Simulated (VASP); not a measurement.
Wanted: the native input for a VASP 6.6.1 run.

```
Task                   : relaxation of cell and atoms
Functional             : PBE
Potentials or basis    : VASP PAW PBE potentials, release 64 (Si, Se)
Cutoff                 : 600 eV
k mesh                 : 8 × 8 × 8
Occupations            : gaussian, width 0.1 eV
Spin                   : no spin polarisation
Dipole correction      : no
Further INCAR settings : ALGO = Fast; EDIFF = 1e-06; IBRION = 2; EDIFFG = -0.01; NSW = 100; ISIF = 3
```

The structure of SiSe3 lies in POSCAR:

```
SiSe3
1.0
   -3.6959046857      3.9541413228      3.3323506187
    3.6959046857     -3.9541413228      3.3323506187
    3.6959046857      3.9541413228     -3.3323506187
Si Se
2 6
Direct
    0.0000000000      0.0000000000      0.0000000000
    0.5000000000      0.0000000000      0.5000000000
    0.0517100324      0.8017100324      0.2500000000
    0.6510827352      0.5000000000      0.6510827352
    0.3489172648      0.0000000000      0.8489172648
    0.9482899676      0.1982899676      0.7500000000
    0.3489172648      0.5000000000      0.3489172648
    0.6510827352      0.0000000000      0.1510827352
```

These files were run (other wordings do the same):

INCAR

```
  PREC = Accurate
  ENCUT = 600
  EDIFF = 1E-6
  ISMEAR = 0
  SIGMA = 0.1
  LREAL = False
  LASPH = True
  NELM = 100
  ALGO = Fast
  ISIF = 3
  LWAVE = False
  LCHARG = False
  GGA = PE
  IBRION = 2
  NSW = 100
  EDIFFG = -0.01
```

KPOINTS

```
regular mesh
0
Gamma
  8 8 8
```

Potentials or basis: VASP PAW PBE potentials, release 64 (Si, Se).

The run is started by

```bash
$ cat potpaw_PBE.64/Si/POTCAR potpaw_PBE.64/Se/POTCAR > POTCAR
$ mpirun -np 1 vasp_std > vasp.out
```

It gave:

```json
{
  "Relaxed volume": "24.42 Å³/atom",
  "Relaxed cell": "a = 6.359 Å, b = 6.359 Å, c = 6.359 Å, α = 109.49°, β = 103.05°, γ = 116.14°",
  "Space group after relaxing (to 0.1 Å)": "Imma (No. 74)",
  "Energy gained by relaxing": "0.3 meV/atom",
  "Ionic steps": "12",
  "Pressure after relaxing": "0.0 GPa",
  "Band gap on the k mesh": "zero (bands 22 and 23 overlap by 0.59 eV)"
}
```

Run time: 97 min on 1 thread of Oxide Virtual Turin-like Processor, on a shared host, peak memory 0.7 GiB.
